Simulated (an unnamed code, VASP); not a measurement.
**AlBAs2: VASP beside the unnamed code**

File POSCAR:

```
AlBAs2
1.0
    3.5861506651      0.0000000000      0.0000000000
    0.0000000000      3.5861506651      0.0000000000
    0.0000000000      0.0000000000      5.3024837380
B As Al
1 2 1
Direct
    0.0000000000      0.0000000000      0.0000000000
    0.0000000000      0.5000000000      0.2128693899
    0.5000000000      0.0000000000      0.7871306101
    0.5000000000      0.5000000000      0.5000000000
```

INCAR.step1

```
PREC = Accurate
ENCUT = 520
ISMEAR = 0
SIGMA = 0.01
LREAL = False
LASPH = True
NELM = 80
NBANDS = 16
GGA = PE
ALGO = Normal
EDIFF = 1E-4
LWAVE = True
LCHARG = False
```

INCAR.step2

```
PREC = Accurate
ENCUT = 520
EDIFF = 1E-6
ISMEAR = 0
SIGMA = 0.01
LREAL = False
LASPH = True
NELM = 80
ALGO = Normal
ISIF = 2
LWAVE = False
LCHARG = False
METAGGA = R2SCAN
LMIXTAU = True
NBANDS = 16
ISTART = 1
```

Contents of KPOINTS:

```
Automatic mesh
0
Gamma
  6 6 4
```

Input for the unnamed code:

```yaml
crystal:
  lattice:
    - [3.5861506651, 0.0, 0.0]
    - [0.0, 3.5861506651, 0.0]
    - [0.0, 0.0, 5.302483738]
  atoms:
    - { symbol: B, position: [0.0, 0.0, 0.0] }
    - { symbol: As, position: [0.0, 0.5, 0.2128693899] }
    - { symbol: Al, position: [0.5, 0.5, 0.5] }
    - { symbol: As, position: [0.5, 0.0, 0.7871306101] }
kpoints:
  mp_grid: { grid: [6, 6, 4] }
hamiltonian:
  xc: r2scan
scf:
  occupations: { method: fixed }
  n_extra_bands: 5
output:
  forces: true
  stress: true
  eigenvalues: true
```

Alike in both runs: task single point; functional r2SCAN; k mesh 6 × 6 × 4; no spin polarisation.

|  | VASP | unnamed code |
| --- | --- | --- |
| version | VASP 6.6.1 | unnamed code |
| potentials or method | VASP PAW PBE potentials, release 64 (B, As, Al) | plane waves, PAW |
| plane-wave cutoff (eV) | 520 | 500 |
| occupations | gaussian, width 0.01 eV | fixed |
| valence electrons in the cell | 16 | 36 |

|  | VASP | unnamed code | unnamed code less VASP |
| --- | --- | --- | --- |
| gap on the k mesh at the Fermi level (eV) | 0.91 | 0.92 | +0.008 |
| pressure (GPa) | 7.0 | 6.9 | -0.06 |
| rms of the force components (eV/Å) | 0.039 | 0.048 | +0.0090 |

VASP's potentials were made for PBE, not for r2SCAN. VASP's potentials hold 16 valence electrons a cell and the unnamed code's 36, so a difference there can come from the potentials and not from the codes.

How long it took:

- unnamed code: 3.1 s of wall time on 2 threads of an Intel Xeon 6975P-C (Granite Rapids), started by `dft run input.yaml --threads 2 --pin off --max-ram 2764MiB --backend cpu --events-out ev --progress --plain --runs-dir out`.

Each time is that of a single run on a shared host, so it is rough. A time includes anything else that the run computed. The unnamed code was a development build. These times show the scale of the cost.
